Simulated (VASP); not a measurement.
Here is a VASP 6.6.1 calculation.

File INCAR:

```
SYSTEM = C
PREC = Accurate
ENCUT = 600
EDIFF = 1E-6
ISMEAR = 0
SIGMA = 0.15
LREAL = .False.
LASPH = .True.
NELM = 120
ALGO = Normal
ISIF = 2
LWAVE = .False.
LCHARG = .False.
GGA = PE
IVDW = 12
NBANDS = 16
GGA_COMPAT = .False.
```

Contents of KPOINTS:

```
Automatic mesh
0
Gamma
  24 24 2
  0 0 0
```

Contents of POSCAR:

```
C
1.0
    2.3728203115      0.0000000000      0.0000000000
   -1.1864101557      2.2150465127      0.0000000000
    0.0000000000      0.0000000000     23.9222939139
C
4
Direct
    0.0000000000      0.0000000000      0.5711557753
    0.0000000000      0.0000000000      0.4288442247
    0.3333333333      0.6666666667      0.4288237756
    0.6666666667      0.3333333333      0.5711762244
```

Potentials or basis: VASP PAW PBE potentials, release 64 (C).

Launch:

```bash
$ cat potpaw_PBE.64/C/POTCAR > POTCAR
$ mpirun -np 1 vasp_std > vasp.out
```

(1) What does it give for the largest force?

(2) What does it give for the dispersion energy per atom?

## Answers

(1) 0.711 eV/Å.

(2) -0.118 eV.

Caveat: the cell differs from its parent crystal (strain -0.0375 x Voigt [1, -1, 0, 0, 0, 0]); there is no dipole correction, which matters where the two faces differ.

A run of the PBE+D3(BJ) single point behind this (4 atoms in its input) took 6.4 min of wall time on one MPI rank of Intel Xeon 6975P-C (Granite Rapids). The host was shared with other jobs, which can slow a run.
